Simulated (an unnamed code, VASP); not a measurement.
# One calculation of AgCl, two programs

Contents of POSCAR:

```
AgCl
1.0
    4.1481517840      0.0000000000      0.2050903048
    0.0000000000      4.1529922762      0.0000000000
   -0.2891461231      0.0000000000      5.8647952008
Ag Cl
2 2
Direct
    0.2500548767      0.2500000000      0.2500031849
    0.7499451233      0.7500000000      0.7499968151
    0.7500376899      0.7500000000      0.2499964645
    0.2499623101      0.2500000000      0.7500035355
```

INCAR.step1

```
SYSTEM = AgCl
PREC = Accurate
ENCUT = 520
ISMEAR = 0
SIGMA = 0.01
LREAL = .False.
LASPH = .True.
NELM = 100
NBANDS = 26
GGA = PE
ALGO = Normal
EDIFF = 1E-4
LWAVE = .True.
LCHARG = .False.
```

Contents of INCAR.step2:

```
SYSTEM = AgCl
PREC = Accurate
ENCUT = 520
EDIFF = 1E-6
ISMEAR = 0
SIGMA = 0.01
LREAL = .False.
LASPH = .True.
NELM = 100
ALGO = Normal
ISIF = 2
LWAVE = .False.
LCHARG = .True.
METAGGA = R2SCAN
LMIXTAU = .True.
LELF = .True.
LVHAR = .True.
NBANDS = 26
ISTART = 1
```

Contents of KPOINTS:

```
regular mesh
0
Gamma
  6 6 6
  0 0 0
```

Input for the unnamed code:

```yaml
crystal:
  lattice:
    - [4.148151784, 0.0, 0.2050903048]
    - [0.0, 4.1529922762, 0.0]
    - [-0.2891461231, 0.0, 5.8647952008]
  atoms:
    - { symbol: Ag, position: [0.2500548767, 0.25, 0.2500031849] }
    - { symbol: Ag, position: [0.7499451233, 0.75, 0.7499968151] }
    - { symbol: Cl, position: [0.7500376899, 0.75, 0.2499964645] }
    - { symbol: Cl, position: [0.2499623101, 0.25, 0.7500035355] }
kpoints:
  mp_grid: { grid: [6, 6, 6] }
  band_path:
    path:
      - [0.0, 0.0, 0.0]
      - [0.5000136275, 0.4999863725, 9.82862e-05]
      - [0.5000136275, 0.4999863725, 0.5000982814]
      - [0.5000136275, 0.0, 0.5000982814]
      - [0.24988252, 0.0, 1.000049109]
      - [0.7501447351, 0.0, 0.0001474537]
      - [0.7501447351, 0.2498688992, 0.0001474537]
      - [0.24988252, 0.2498688992, 1.000049109]
    npoints: 1
hamiltonian:
  xc: r2scan
scf:
  occupations: { method: fixed }
  n_extra_bands: 5
output:
  forces: true
  stress: true
  eigenvalues: true
```

Change from the starting cell: hydrostatic strain +5.9%.

Alike in both runs: task single point; functional r2SCAN; k mesh 6 × 6 × 6; no spin polarisation.

|  | VASP | unnamed code |
| --- | --- | --- |
| version | VASP 6.6.1 | unnamed code |
| potentials or method | VASP PAW PBE potentials, release 64 (Ag, Cl) | plane waves, PAW |
| plane-wave cutoff (eV) | 520 | 500 |
| occupations | gaussian, width 0.01 eV | fixed |
| valence electrons in the cell | 36 | 52 |

|  | VASP | unnamed code | unnamed code less VASP |
| --- | --- | --- | --- |
| gap on the k mesh at the Fermi level (eV) | 1.49 | 1.54 | +0.050 |
| pressure (GPa) | -5.7 | -5.6 | +0.09 |

VASP's potentials were made for PBE, not for r2SCAN. VASP's potentials hold 36 valence electrons a cell and the unnamed code's 52, so a difference there can come from the potentials and not from the codes.

Time and hardware:

- unnamed code: 11 s of wall time on 4 threads of an Arm Neoverse V1, started by `dft run input.yaml --threads 4 --pin off --max-ram 4608MiB --backend cpu --events-out ev --progress --plain --runs-dir out`.

Each time is that of a single run on a shared host, so it is rough. A run may also have computed things that aren't shown. The unnamed code was a development build. These times show the scale of the cost.
